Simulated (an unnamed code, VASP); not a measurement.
**One calculation of Mg, two programs**

INCAR

```
ALGO = Normal
EDIFF = 1E-7
ENCUT = 520
ISIF = 2
ISMEAR = -1
LASPH = True
LCHARG = False
LREAL = False
LWAVE = False
NBANDS = 7
NELM = 60
PREC = Accurate
SIGMA = 0.1
```

The input KPOINTS:

```
k-points
0
Gamma
  14 14 14
```

File POSCAR:

```
Mg
1.0
    0.0000000000      2.1556427479      2.1556427479
    2.1556427479      0.0000000000      2.1556427479
    2.1556427479      2.1556427479      0.0000000000
Mg
1
Direct
    0.0000000000      0.0000000000      0.0000000000
```

Input for the unnamed code:

```yaml
crystal:
  lattice:
    - [0.0, 2.1556427479, 2.1556427479]
    - [2.1556427479, 0.0, 2.1556427479]
    - [2.1556427479, 2.1556427479, 0.0]
  atoms:
    - { symbol: Mg, position: [0.0, 0.0, 0.0] }
hamiltonian:
  xc: lda
  pseudopotentials:
    kind: paw
    paw:
      Mg: "pseudopotentials/Mg.paw"
basis:
  ecutwfc: 420
  fft_grid_basis: typed
kpoints:
  mp_grid: { grid: [14, 14, 14], shift: [0, 0, 0] }
magnetization:
  spin_polarized: false
scf:
  occupations: { method: fermi_dirac, width: 0.1 }
  lower_state_search: "off"
output:
  stress: true
  write_density: true
  write_potential: true
  elf: true
  volumetric_format: npy
```

Alike in both runs: task single point; functional LDA; k mesh 14 × 14 × 14; occupations fermi-dirac, width 0.1 eV; no spin polarisation.

|  | VASP | unnamed code |
| --- | --- | --- |
| version | VASP 6.6.1 | unnamed code |
| potentials or method | VASP PAW LDA potentials, release 64 (Mg), cutoff 520 eV | plane waves (420 eV) with PAW, scalar-relativistic |
| valence electrons in the cell | 2 | 10 |

|  | VASP | unnamed code | unnamed code less VASP |
| --- | --- | --- | --- |
| pressure (GPa) | 3.6 | 3.9 | +0.33 |

LDA's correlation is that of Perdew and Zunger in VASP and of Perdew and Wang (1992) in the unnamed code. VASP's potentials hold 2 valence electrons a cell and the unnamed code's 10, so a difference there can come from the potentials and not from the codes.

Cost of the runs:

- unnamed code: 0.95 s of wall time on 2 threads of an Arm Neoverse V1.

Each run was timed once on a host shared with other jobs, which can slow it. A run may also have computed things that aren't shown. The unnamed code was a development build. These times show the scale of the cost.
